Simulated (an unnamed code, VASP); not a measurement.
InSb in VASP and in the unnamed code

```xyz
2
Lattice="0.0000 3.1242 3.1242 3.1242 0.0000 3.1242 3.1242 3.1242 0.0000" Properties=species:S:1:pos:R:3 pbc="T T T"
In    0.0000    0.0000    0.0000
Sb    3.1242    3.1242    3.1242
```

Alike in both runs: task relaxation of cell and atoms; functional revPBE; k mesh 5 × 5 × 5; no spin polarisation.

```csv
,VASP,unnamed code
version,VASP 6.6.1,unnamed code
potentials or method,"VASP PAW PBE potentials, release 64 (In_d, Sb), cutoff 500 eV",PAW plane waves
occupations,"fermi-dirac, width 0.1 eV",fermi-dirac
valence electrons in the cell,18,28
```

|  | VASP | unnamed code | unnamed code less VASP |
| --- | --- | --- | --- |
| gap on the k mesh at the Fermi level, each at its own relaxed structure (eV) | none | none | - |
| relaxed volume (Å³/atom) | 29.90 | 29.93 | +0.029 |
| relaxed cell length with the largest relative difference (Å) | 4.389 | 4.391 | +0.0014 |

VASP's potentials were made for PBE, not for revPBE. A gap of «none» marks a metal or a gap that the smearing closes. VASP's potentials hold 18 valence electrons a cell and the unnamed code's 28, so a difference there can come from the potentials and not from the codes.

Neither program's run includes spin-orbit coupling.

Time and hardware:

- unnamed code: 6.6 s of wall time on 1 thread of an Arm Neoverse N1, started by `dft run input.yaml --threads 1 --pin off --max-ram 2560MiB --backend cpu --events-out ev --progress --plain --runs-dir out`.

Each time is that of a single run on a host shared with other jobs, which can slow it. The unnamed code's time covers its whole relaxation, of 4 steps. The unnamed code was a development build.
